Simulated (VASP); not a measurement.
Hf4B3, 7 atoms in the cell. Symmetry: I4/mmm, No. 139, tetragonal system. The conventional cell has a = 4.791 Å, b = 4.791 Å, c = 9.617 Å, α = 90.00°, β = 90.00°, γ = 90.00°. Within 3.2 Å of Hf (site symmetry mmm) lie 4 B at 2.40 Å. Within 3.1 Å of Hf (site symmetry 4mm) lie 5 B at 2.36 to 2.40 Å. B (site symmetry -4m2) has 6 Hf at 2.40 Å within 3.2 Å. Within 3.1 Å of B (site symmetry 4/mmm) lie 6 Hf at 2.36 to 2.40 Å. The cell was generated, and may not be a known phase.

| Quantity | Value |
| --- | --- |
| Program | VASP 6.6.1 |
| Task | relaxation of cell and atoms |
| Functional | PBE |
| Potentials or basis | VASP PAW PBE potentials, release 64 (Hf_pv, B) |
| Cutoff | 600 eV |
| k mesh | 10 × 10 × 10 |
| Occupations | gaussian, width 0.1 eV |
| Spin | no spin polarisation |
| Dipole correction | no |
| Further INCAR settings | ALGO = Fast; EDIFF = 1e-07; IBRION = 2; EDIFFG = -0.01; NSW = 100; ISIF = 3 |

Potentials or basis: VASP PAW PBE potentials, release 64 (Hf_pv, B).

Run with:

```bash
$ cat potpaw_PBE.64/Hf_pv/POTCAR potpaw_PBE.64/B/POTCAR > POTCAR
$ mpirun -np 1 vasp_std > vasp.out
```

Hardware: 1 thread of Intel Xeon 6975P-C, with other jobs on the host.

Problem. Estimate the wall time of this run.

Solution. Wall time 37 min on 1 thread of Intel Xeon 6975P-C (shared host), peak memory 0.57 GiB. Counts: scf iterations 54, k points 102, ion steps 5.
